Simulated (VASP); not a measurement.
# Pd3I (I4/mmm) in VASP: a series of runs

The runs below take Pd3I through single point, relaxation of shape and atoms at fixed volume, with PBEsol.

Program: VASP 6.6.1. These are calculated values, not measurements. Logs are shortened: lines on timing, memory, paths and dates and some standing lists are left out, and cuts for length are marked.

**1. The cell of the first run**

It takes space group I4/mmm (No. 139, tetragonal). Conventional cell: a = 4.330 Å, b = 4.330 Å, c = 7.622 Å, α = 90.00°, β = 90.00°, γ = 90.00°. Within 3.9 Å of Pd (site symmetry -4m2) lie 10 Pd at 2.88 to 3.81 Å and 4 I at 2.88 Å. Pd (site symmetry 4/mmm) has 8 Pd at 2.88 Å and 6 I at 3.06 to 3.81 Å within 3.9 Å. I (site symmetry 4/mmm) has 14 Pd at 2.88 to 3.81 Å within 3.9 Å.

**2. Single point, PBEsol**

The input, INCAR:

```
SYSTEM = Pd3I
PREC = Accurate
ENCUT = 500
EDIFF = 1E-6
ISMEAR = -1
SIGMA = 0.05
LREAL = .False.
LASPH = .True.
NELM = 120
ALGO = Normal
ISIF = 2
LWAVE = .False.
LCHARG = .True.
GGA = PS
LELF = .True.
LVHAR = .True.
NBANDS = 26
GGA_COMPAT = .False.
```

The input, KPOINTS:

```
Automatic mesh
0
Gamma
  7 7 7
  0 0 0
```

The input, POSCAR:

```
Pd3I
1.0
   -2.1650957277      2.1650957277      3.8112104802
    2.1650957277     -2.1650957277      3.8112104802
    2.1650957277      2.1650957277     -3.8112104802
Pd I
3 1
Direct
    0.7500000000      0.2500000000      0.5000000000
    0.2500000000      0.7500000000      0.5000000000
    0.5000000000      0.5000000000      0.0000000000
    0.0000000000      0.0000000000      0.0000000000
```

Potentials or basis: VASP PAW PBE potentials, release 64 (Pd, I).

Started as:

```sh
cat potpaw_PBE.64/Pd/POTCAR potpaw_PBE.64/I/POTCAR > POTCAR
mpirun -np 1 vasp_std > vasp.out
```

OUTCAR:

```text
SYSTEM = Pd3I
   PREC = Accurate
   ENCUT = 500
   EDIFF = 1E-6
   ISMEAR = -1
   LREAL = .False.
   LASPH = .True.
   NELM = 120
   ISIF = 2
   GGA = PS

 ion  position               nearest neighbor table
   1  0.750  0.250  0.500-   3 2.88   4 2.88   3 2.88   4 2.88   3 2.88   4 2.88   3 2.88   4 2.88
                             2 3.06   2 3.06   2 3.06   2 3.06
   2  0.250  0.750  0.500-   4 2.88   3 2.88   3 2.88   4 2.88   3 2.88   4 2.88   4 2.88   3 2.88
                             1 3.06   1 3.06   1 3.06   1 3.06
   3  0.500  0.500  0.000-   2 2.88   1 2.88   1 2.88   2 2.88   1 2.88   2 2.88   2 2.88   1 2.88
                             4 3.06   4 3.06   4 3.06   4 3.06
   4  0.000  0.000  0.000-   1 2.88   2 2.88   1 2.88   2 2.88   1 2.88   2 2.88   1 2.88   2 2.88
                             3 3.06   3 3.06   3 3.06   3 3.06

  LATTYP: Found a body centered tetragonal cell.
 ALAT       =     4.3301914554
 C/A-ratio  =     1.7602965224

  Lattice vectors:

 A1 = (  -2.1650957277,   2.1650957277,   3.8112104802)
 A2 = (   2.1650957277,  -2.1650957277,   3.8112104802)
 A3 = (   2.1650957277,   2.1650957277,  -3.8112104802)

Analysis of symmetry for initial positions (statically):
=====================================================================
 Subroutine PRICEL returns:
 Original cell was already a primitive cell.

 Routine SETGRP: Setting up the symmetry group for a
 body centered tetragonal supercell.

 Subroutine GETGRP returns: Found 16 space group operations
 (whereof 16 operations were pure point group operations)
 out of a pool of 16 trial point group operations.

The static configuration has the point symmetry D_4h.

Analysis of symmetry for dynamics (positions and initial velocities):
=====================================================================
 Subroutine PRICEL returns:
 Original cell was already a primitive cell.

 Routine SETGRP: Setting up the symmetry group for a
 body centered tetragonal supercell.

 Subroutine GETGRP returns: Found 16 space group operations
 (whereof 16 operations were pure point group operations)
 out of a pool of 16 trial point group operations.

The dynamic configuration has the point symmetry D_4h.

 Subroutine INISYM returns: Found 16 space group operations
 (whereof 16 operations are pure point group operations),
 and found     1 'primitive' translations

----------------------------------------------------------------------------------------

                                     Primitive cell

  volume of cell :      71.4623

  direct lattice vectors                    reciprocal lattice vectors
    -2.165095728  2.165095728  3.811210480     0.000000000  0.230936671  0.131191915
     2.165095728 -2.165095728  3.811210480     0.230936671  0.000000000  0.131191915
     2.165095728  2.165095728 -3.811210480     0.230936671  0.230936671  0.000000000

  length of vectors
     4.888824434  4.888824434  4.888824434     0.265599444  0.265599444  0.326593772

  position of ions in fractional coordinates (direct lattice)
     0.750000000  0.250000000  0.500000000
     0.250000000  0.750000000  0.500000000
     0.500000000  0.500000000  0.000000000
     0.000000000  0.000000000  0.000000000

  ion indices of the primitive-cell ions
   primitive index   ion index
                 1           1
                 2           2
                 3           3
                 4           4

----------------------------------------------------------------------------------------

 KPOINTS: Automatic mesh

Automatic generation of k-mesh.
 Grid dimensions read from file:
 generate k-points for:    7    7    7

 Generating k-lattice:

  Cartesian coordinates                     Fractional coordinates (reciprocal lattice)
     0.000000000  0.032990953  0.018741702     0.142857143 -0.000000000  0.000000000
     0.032990953  0.000000000  0.018741702    -0.000000000  0.142857143  0.000000000
     0.032990953  0.032990953  0.000000000     0.000000000  0.000000000  0.142857143

  Length of vectors
     0.037942778  0.037942778  0.046656253

  Shift w.r.t. Gamma in fractional coordinates (k-lattice)
     0.000000000  0.000000000  0.000000000

 Subroutine IBZKPT returns following result:
 ===========================================

 Found     40 irreducible k-points:

 Following reciprocal coordinates:
            Coordinates               Weight
  0.000000  0.000000  0.000000      1.000000
  0.142857 -0.000000  0.000000      8.000000
  0.285714  0.000000 -0.000000      8.000000
  0.428571  0.000000  0.000000      8.000000
  0.142857  0.142857  0.000000      8.000000
  0.285714  0.142857 -0.000000     16.000000
[... 16 lines left out ...]
 -0.142857  0.285714  0.142857      8.000000
 -0.428571  0.428571  0.142857      8.000000
 [... further k-points ...]
   k-points           NKPTS =     40   k-points in BZ     NKDIM =     40   number of bands    NBANDS=     26
   number of dos      NEDOS =    301   number of ions     NIONS =      4
   total plane-waves  NPLWV =  46656
   dimension x,y,z NGX =    36 NGY =   36 NGZ =   36
   dimension x,y,z NGXF=    72 NGYF=   72 NGZF=   72
   ions per type =               3   1
   NGX,Y,Z   is equivalent  to a cutoff of  12.24, 12.24, 12.24 a.u.
   NGXF,Y,Z  is equivalent  to a cutoff of  24.48, 24.48, 24.48 a.u.
 SYSTEM =  Pd3I
   PREC   = accura    normal or accurate (medium, high low for compatibility)
   ISTART =      0    job   : 0-new  1-cont  2-samecut
   ICHARG =      2    charge: 1-file 2-atom 10-const
   ISPIN  =      1    spin polarized calculation?
   LNONCOLLINEAR =      F non collinear calculations
   LSORBIT =      F    spin-orbit coupling
   LASPH  =      T    aspherical Exc in radial PAW
   ENCUT  =  500.0 eV  36.75 Ry    6.06 a.u.   8.91  8.91  8.91*2*pi/ulx,y,z
   NELM   =    120;   NELMIN=  2; NELMDL= -5     # of ELM steps
   EDIFF  = 0.1E-05   stopping-criterion for ELM
   LREAL  =      F    real-space projection
   EDIFFG = 0.1E-04   stopping-criterion for IOM
   NSW    =      0    number of steps for IOM
   IBRION =     -1    ionic relax: 0-MD 1-quasi-New 2-CG
   NFREE  =      0    steps in history (QN), initial steepest desc. (CG)
   ISIF   =      2    stress and relaxation
   ISYM   =      2    0-nonsym 1-usesym 2-fastsym
   POTIM  = 0.5000    time-step for ionic-motion
   TEBEG  =    0.0;   TEEND  =   0.0 temperature during run
   PSTRESS=    0.0 pullay stress
   NELECT =      37.0000    total number of electrons
   NUPDOWN=      -1.0000    fix difference up-down
   EMIN   =  10.00;   EMAX   =-10.00  energy-range for DOS
   EFERMI =   0.00;   METHOD = LEGACY
   ISMEAR =    -1;   SIGMA  =   0.05  broadening in eV -4-tet -1-fermi 0-gaus
   EFERMI_NEDOS =   21; number of points for ismear=-14 and -15
   IALGO  =     38    algorithm
   IMIX   =      4    mixing-type and parameters
     AMIX     =   0.40;   BMIX     =  1.00
     AMIX_MAG =   1.60;   BMIX_MAG =  1.00
  volume/ion in A,a.u.               =      17.87       120.56
  Fermi-wavevector in a.u.,A,eV,Ry     =   1.314568  2.484173 23.512076  1.728089
  Thomas-Fermi vector in A             =   2.444812
   LORBIT       =      0    0 simple, 1 ext, 2 COOP (PROOUT), +10 PAW based schemes
   GGA     = PS    functional components
   LHFCALC =     F    Hartree Fock is set to
   AEXX    =    0.0000 exact exchange contribution
   IVDW    =     0    specifies the selected vdW correction
   LEPSILON=     F    determine dielectric tensor
   LRPA    =     F    only Hartree local field effects (RPA)
 non-spin polarized calculation
  energy-cutoff  :      500.00
  volume of cell :       71.46
 maximum number of plane-waves:      1827
   NGX = 17   NGY = 17   NGZ = 17

 number of electron      37.0000008 magnetization

 Free energy of the ion-electron system (eV)
  ---------------------------------------------------
  ext. energy  EPLUGINS =         0.00000000
  ---------------------------------------------------
  free energy    TOTEN  =       -19.00820899 eV

  energy without entropy =      -18.98707933  energy(sigma->0) =      -18.99764416

 E-fermi :   9.4808     XC(G=0): -12.2835

 val. band max:        9.4682573970   @ k =  -0.2857   0.2857   0.2857
 cond. band min:       9.5381308082   @ k =   0.4286   0.1429   0.0000
 fundamental gap:      0.0698734111
 Fermi energy:         9.4808098843

 k-point     1 :       0.0000    0.0000    0.0000
  band No.  band energies     occupation
      1      -5.5912      2.00000
      2       3.7166      2.00000
      3       3.8638      2.00000
      4       3.8638      2.00000
      5       5.1756      2.00000
      6       5.5798      2.00000
[... 18 lines left out ...]
     25      16.1139      0.00000
     26      16.5058      0.00000

 k-point     2 :       0.1429   -0.0000    0.0000
  band No.  band energies     occupation
      1      -5.5195      2.00000
      2       3.4478      2.00000
      3       3.7017      2.00000
      4       3.8295      2.00000
      5       5.4010      2.00000
      6       5.7572      2.00000
[... 18 lines left out ...]
     25      17.0115      0.00000
     26      17.0771      0.00000

 k-point     3 :       0.2857    0.0000   -0.0000
  band No.  band energies     occupation
      1      -5.3515      2.00000
      2       2.8321      2.00000
      3       3.6029      2.00000
      4       3.7872      2.00000
      5       5.8444      2.00000
      6       6.0763      2.00000
[... 18 lines left out ...]
     25      16.8786      0.00000
     26      17.6241      0.00000

 k-point     4 :       0.4286    0.0000    0.0000
  band No.  band energies     occupation
      1      -5.2090      2.00000
      2       2.4171      2.00000
      3       3.5365      2.00000
      4       3.7797      2.00000
      5       6.0114      2.00000
      6       6.1566      2.00000
[... 18 lines left out ...]
     25      17.8408      0.00000
     26      18.1456      0.00000
[... 496 lines left out ...]
      1      -5.2156      2.00000
      2       2.5193      2.00000
      3       3.6531      2.00000
      4       3.7808      2.00000
      5       5.9103      2.00000
      6       6.2026      2.00000
[... 18 lines left out ...]
     25      17.2820      0.00000
     26      19.2442      0.00000

 k-point    23 :      -0.1429    0.2857    0.1429
  band No.  band energies     occupation
      1      -5.2369      2.00000
      2       2.4958      2.00000
      3       3.5856      2.00000
      4       3.7302      2.00000
      5       5.8794      2.00000
      6       6.2196      2.00000
[... 18 lines left out ...]
     25      16.6288      0.00000
     26      18.2153      0.00000

 k-point    24 :      -0.4286    0.4286    0.1429
  band No.  band energies     occupation
      1      -5.1089      2.00000
      2       2.7772      2.00000
      3       3.5066      2.00000
      4       3.7922      2.00000
      5       5.8774      2.00000
      6       5.9077      2.00000
[... 18 lines left out ...]
     25      17.3987      0.00000
     26      17.8223      0.00000

 [... further k-points ...]

------------------------ aborting loop because EDIFF is reached ----------------------------------------

  FORCE on cell =-STRESS in cart. coord.  units (eV):
  Direction    XX          YY          ZZ          XY          YZ          ZX
  --------------------------------------------------------------------------------------
  -------------------------------------------------------------------------------------
  Total       -3.2262150     -3.2262150     -3.2385231      0.0000000      0.0000000      0.0000000
  in kB      -72.3313809    -72.3313809    -72.6073277      0.0000000      0.0000000      0.0000000
  external PRESSURE =     -72.4233632 kB  Pullay stress =       0.0000000 kB

 VOLUME and BASIS-vectors are now :
 -----------------------------------------------------------------------------
  energy-cutoff  :      500.00
  volume of cell :       71.46
      direct lattice vectors                 reciprocal lattice vectors
    -2.165095728  2.165095728  3.811210480     0.000000000  0.230936671  0.131191915
     2.165095728 -2.165095728  3.811210480     0.230936671  0.000000000  0.131191915
     2.165095728  2.165095728 -3.811210480     0.230936671  0.230936671  0.000000000

 POSITION                                       TOTAL-FORCE (eV/Angst)
 -----------------------------------------------------------------------------------
      0.00000      2.16510      1.90561        -0.000000      0.000000     -0.000000
      2.16510      0.00000      1.90561         0.000000      0.000000     -0.000000
      0.00000      0.00000      3.81121         0.000000     -0.000000      0.000000
      0.00000      0.00000      0.00000         0.000000     -0.000000      0.000000
 -----------------------------------------------------------------------------------
    total drift:                               -0.000000      0.000000      0.000000

  FREE ENERGIE OF THE ION-ELECTRON SYSTEM (eV)
  ---------------------------------------------------
  free  energy   TOTEN  =       -19.0082089873 eV

  energy  without entropy=      -18.9870793264  energy(sigma->0) =      -18.99764416
```

Run time: 1.7 min. Hardware: 1 thread of Intel Xeon 8481C, shared host; peak memory 0.24 GiB.

What came out:

| Property | Result |
| --- | --- |
| Free energy | -19.0082 eV |
| Pressure | -7.2 GPa |
| Band gap on the k mesh | zero (an odd number of electrons rules out a gap without spin polarisation) |

Caveat: the cell stands under tension; the PAW data sets were made with another functional, which shifts forces and pressure a little; spin-orbit coupling is left out, which moves the levels of the heavy elements.

**3. Relaxation of shape and atoms at fixed volume, PBEsol**

The input, INCAR:

```
PREC = Accurate
ENCUT = 500
EDIFF = 1E-7
ISMEAR = -1
SIGMA = 0.05
LREAL = F
LASPH = T
NELM = 120
ALGO = Normal
ISIF = 4
LWAVE = F
LCHARG = F
GGA = PS
IBRION = 2
NSW = 80
EDIFFG = -0.005
GGA_COMPAT = F
NELMIN = 4
```

The input, KPOINTS:

```
Automatic mesh
0
Gamma
  7 7 7
```

The input, POSCAR:

```
Pd3I
1.0
   -2.1469490000      2.1469490000      3.8759100000
    2.1469490000     -2.1469490000      3.8759100000
    2.1469490000      2.1469490000     -3.8759100000
Pd I
3 1
Direct
    0.7500000000      0.2500000000      0.5000000000
    0.2500000000      0.7500000000      0.5000000000
    0.5000000000      0.5000000000      0.0000000000
    0.0000000000      0.0000000000      0.0000000000
```

Potentials or basis: VASP PAW PBE potentials, release 64 (Pd, I).

Started as:

```sh
cat potpaw_PBE.64/Pd/POTCAR potpaw_PBE.64/I/POTCAR > POTCAR
mpirun -np 1 vasp_std > vasp.out
```

OUTCAR:

```text
PREC = Accurate
   ENCUT = 500
   EDIFF = 1E-7
   ISMEAR = -1
   LREAL = F
   LASPH = T
   NELM = 120
   ISIF = 4
   GGA = PS
   IBRION = 2
   NSW = 80
   EDIFFG = -0.005
   NELMIN = 4

 ion  position               nearest neighbor table
   1  0.750  0.250  0.500-   3 2.89   4 2.89   3 2.89   4 2.89   3 2.89   4 2.89   3 2.89   4 2.89
                             2 3.04   2 3.04   2 3.04   2 3.04
   2  0.250  0.750  0.500-   4 2.89   3 2.89   3 2.89   4 2.89   3 2.89   4 2.89   4 2.89   3 2.89
                             1 3.04   1 3.04   1 3.04   1 3.04
   3  0.500  0.500  0.000-   2 2.89   1 2.89   1 2.89   2 2.89   1 2.89   2 2.89   2 2.89   1 2.89
                             4 3.04   4 3.04   4 3.04   4 3.04
   4  0.000  0.000  0.000-   1 2.89   2 2.89   1 2.89   2 2.89   1 2.89   2 2.89   1 2.89   2 2.89
                             3 3.04   3 3.04   3 3.04   3 3.04

  LATTYP: Found a body centered tetragonal cell.
 ALAT       =     4.2938980000
 C/A-ratio  =     1.8053106990

  Lattice vectors:

[... 381 lines left out ...]

 E-fermi :   9.4828     XC(G=0): -12.2835

 val. band max:        9.4678318276   @ k =   0.2857   0.0000  -0.0000
 cond. band min:       9.5398822967   @ k =   0.4286   0.1429   0.0000
 fundamental gap:      0.0720504691
 Fermi energy:         9.4827968695

 k-point     1 :       0.0000    0.0000    0.0000
  band No.  band energies     occupation
      1      -5.5898      2.00000
      2       3.7151      2.00000
      3       3.8583      2.00000
      4       3.8583      2.00000
      5       5.1797      2.00000
      6       5.5775      2.00000
[... 589 lines left out ...]
     21      12.8923      0.00000
     22      14.2954      0.00000

 [... further k-points ...]

------------------------ aborting loop because EDIFF is reached ----------------------------------------

  FORCE on cell =-STRESS in cart. coord.  units (eV):
  Direction    XX          YY          ZZ          XY          YZ          ZX
  --------------------------------------------------------------------------------------
  -------------------------------------------------------------------------------------
  Total       -3.2328787     -3.2328787     -3.2355163      0.0000000      0.0000000     -0.0000000
  in kB      -72.4807813    -72.4807813    -72.5399155      0.0000000      0.0000000     -0.0000000
  external PRESSURE =     -72.5004927 kB  Pullay stress =       0.0000000 kB
[... 19 lines left out ...]
  FREE ENERGIE OF THE ION-ELECTRON SYSTEM (eV)
  ---------------------------------------------------
  free  energy   TOTEN  =       -19.0082861958 eV

  energy  without entropy=      -18.9873451517  energy(sigma->0) =      -18.99781567

 reached required accuracy - stopping structural energy minimisation
```

OSZICAR:

```text
N       E                     dE             d eps       ncg     rms          rms(c)
DAV:   1     0.218971221078E+03    0.21897E+03   -0.17331E+04  1760   0.149E+03
DAV:   2    -0.118429563315E+02   -0.23081E+03   -0.22372E+03  1952   0.323E+02
DAV:   3    -0.195364843484E+02   -0.76935E+01   -0.74976E+01  2070   0.576E+01
[... 54 lines left out ...]
DAV:   4    -0.190082762464E+02    0.59618E-03   -0.32892E-03  1842   0.759E-01    0.111E-01
DAV:   5    -0.190082838244E+02   -0.75780E-05   -0.13711E-04  1952   0.110E-01    0.677E-02
DAV:   6    -0.190082868049E+02   -0.29805E-05   -0.18577E-05  1894   0.392E-02    0.745E-03
DAV:   7    -0.190082861612E+02    0.64373E-06   -0.30319E-06  1920   0.226E-02    0.323E-03
DAV:   8    -0.190082861958E+02   -0.34617E-07   -0.15192E-07   956   0.318E-03
   6 F= -.19008286E+02 E0= -.18997816E+02  d E =-.166099E-02
```

CONTCAR:

```text
Pd3I
   1.00000000000000
    -2.1673843897329332    2.1673843897329332    3.8031657905191851
     2.1673843897329332   -2.1673843897329332    3.8031657905191851
     2.1673843897329332    2.1673843897329332   -3.8031657905191851
  Pd              I
     3     1
Direct
     0.7500000000000000    0.2500000000000000    0.5000000000000000
     0.2500000000000000    0.7500000000000000    0.5000000000000000
     0.5000000000000000    0.5000000000000000    0.0000000000000000
     0.0000000000000000    0.0000000000000000    0.0000000000000000

  0.00000000E+00  0.00000000E+00  0.00000000E+00
  0.00000000E+00  0.00000000E+00  0.00000000E+00
  0.00000000E+00  0.00000000E+00  0.00000000E+00
  0.00000000E+00  0.00000000E+00  0.00000000E+00
```

Wall time 5.2 min (1 thread of Intel Xeon 8481C, shared host); peak memory 0.24 GiB.

Results:

```yaml
Free_energy: -19.0083 eV
Energy_gained_by_relaxing: 0.4 meV/atom
Ionic_steps: 6
Pressure_after_relaxing: -7.3 GPa
Band_gap_on_the_k_mesh: zero (an odd number of electrons rules out a gap without spin polarisation)
```

The path:
```
step  energy change (eV)  largest force (eV/Å)  pressure (GPa)  volume (Å³)
   1              0.0000                0.0000           -7.33        71.46
   2             -0.0002                0.0000           -7.32        71.46
   3             -0.0009                0.0000           -7.30        71.46
   4             -0.0016                0.0000           -7.27        71.46
   5             -0.0009                0.0000           -7.19        71.46
   6             -0.0017                0.0000           -7.25        71.46
```

Final structure:
```xyz
4
Lattice="-2.1674 2.1674 3.8032 2.1674 -2.1674 3.8032 2.1674 2.1674 -3.8032" Properties=species:S:1:pos:R:3 pbc="T T T"
Pd    0.0000    2.1674    1.9016
Pd    2.1674    0.0000    1.9016
Pd    0.0000    0.0000    3.8032
I     0.0000    0.0000    0.0000
```

Caveat: the PAW data sets were made with another functional, which shifts forces and pressure a little; spin-orbit coupling is left out, which moves the levels of the heavy elements.

The gap in the log of VASP goes by the Fermi energy; the results here count the filled bands.